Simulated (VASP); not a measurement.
Fe: single point with r2SCAN

Fe:

```
CELL_PARAMETERS angstrom
-1.43412 1.43412 1.43412
1.43412 -1.43412 1.43412
1.43412 1.43412 -1.43412
ATOMIC_POSITIONS crystal
Fe 0.00000 0.00000 0.00000
```

```
Program             : VASP 6.6.1
Task                : single point
Functional          : r2SCAN
Potentials or basis : VASP PAW PBE potentials, release 64 (Fe)
Cutoff              : 520 eV
k mesh              : 22 × 22 × 22
Occupations         : gaussian, width 0.05 eV
Spin                : no spin polarisation
```

- Pressure: -31.4 GPa
- Band gap on the k mesh: zero (bands 4 and 5 overlap by 1.74 eV)

Levels at points of the mesh, in eV from the Fermi level:
```tsv
k point	band 2	band 3	band 4	band 5	band 6	band 7
(0.00, 0.00, 0.00)	-1.67	-1.67	-1.67	0.03	0.03	25.64
(0.50, 0.00, 0.00)	-2.80	-0.05	0.23	0.37	1.04	7.74
(0.50, 0.50, 0.50)	-4.05	0.77	0.77	0.77	10.16	10.16
```

It took 82 s on 1 thread of AMD EPYC 9R45 96-Core Processor (Zen 5), on a shared host, peak memory 0.12 GiB.

Caveat: the cell stands under tension; the PAW data sets were made with another functional, which shifts forces and pressure a little; the run has no spin polarisation. Spin polarisation is off, so any magnetic state and its effect on volume and gap are missing.
